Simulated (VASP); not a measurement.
A run of VASP 6.6.1:

File INCAR:

```
SYSTEM = Mg64O64F
PREC = Accurate
ENCUT = 520
EDIFF = 1E-6
ISMEAR = -1
SIGMA = 0.01
LREAL = Auto
LASPH = .True.
NELM = 120
ALGO = Normal
ISIF = 2
LWAVE = .False.
LCHARG = .False.
GGA = PE
NELECT = 520.0
NBANDS = 330
GGA_COMPAT = .False.
ISYM = -1
```

The input KPOINTS:

```
explicit points
1
Reciprocal
  0.25000000   0.25000000   0.25000000 1
```

POSCAR

```
Mg64O64F
1.0
    0.0000000000      8.5087624600      8.5087624600
    8.5087624600      0.0000000000      8.5087624600
    8.5087624600      8.5087624600      0.0000000000
Mg O F
64 64 1
Direct
    0.0012327000      0.0001812500     -0.0008693000
    0.0012337500      0.0001786000      0.2493733300
    0.0007859700      0.0005742700      0.4985753500
    0.0007849900      0.0005774200      0.7499830500
    0.0019659500      0.2460952900      0.0009260700
    0.0007812100      0.2493830900      0.2497654900
[... 121 lines left out ...]
    0.8747814100      0.8767456000      0.8744066000
    0.0629056100      0.5629041400      0.8120568400
```

Potentials or basis: VASP PAW PBE potentials, release 64 (Mg, O, F).

The run is started by

```console
$ cat potpaw_PBE.64/Mg/POTCAR potpaw_PBE.64/O/POTCAR potpaw_PBE.64/F/POTCAR > POTCAR
$ mpirun -np 1 vasp_std > vasp.out
```

Hardware: 1 thread of Intel(R) Xeon(R) 6975P-C (Granite Rapids) (shared host).

Question: Estimate the wall time of this run.

Answer: Wall time 19 min on 1 thread of Intel(R) Xeon(R) 6975P-C (Granite Rapids) (shared host), peak memory 1.4 GiB. Counts: scf iterations 19, k points 1.
